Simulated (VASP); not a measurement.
Write the native input for VASP 6.6.1 that does the following.

* Task: single point
* Functional: LDA
* Potentials or basis: VASP PAW LDA potentials, release 64 (Ti_sv, B)
* Cutoff: 520 eV
* k mesh: 9 × 9 × 9
* Occupations: fermi-dirac, width 0.05 eV
* Spin: no spin polarisation
* Dipole correction: no
* Further INCAR settings: ALGO = Normal; EDIFF = 1e-06; NBANDS = 14

The structure of TiB lies in POSCAR:

```
TiB
1.0
    0.0000000000      2.1010000000      2.1010000000
    2.1010000000      0.0000000000      2.1010000000
    2.1010000000      2.1010000000      0.0000000000
Ti B
1 1
Direct
   -0.0383293670      0.1149928605      0.4616682532
    0.2883293670      0.1350071395     -0.2116682532
```

One way to write it, as run:

INCAR

```
SYSTEM = TiB
PREC = Accurate
ENCUT = 520
EDIFF = 1E-6
ISMEAR = -1
SIGMA = 0.05
LREAL = .FALSE.
LASPH = .TRUE.
NELM = 100
ALGO = Normal
ISIF = 2
LWAVE = .FALSE.
LCHARG = .FALSE.
GGA = CA
NBANDS = 14
```

KPOINTS

```
Automatic mesh
0
G
  9 9 9
  0 0 0
```

Potentials or basis: VASP PAW LDA potentials, release 64 (Ti_sv, B).

Run with:

```console
$ cat potpaw_LDA.64/Ti_sv/POTCAR potpaw_LDA.64/B/POTCAR > POTCAR
$ mpirun -np 1 vasp_std > vasp.out
```

Results of the run:

- Pressure: 109.8 GPa
- Largest force: 0.008 eV/Å

Run time: 10 s on 1 thread of Intel(R) Xeon(R) Platinum 8488C (Sapphire Rapids), with other jobs on the host, peak memory 0.14 GiB.
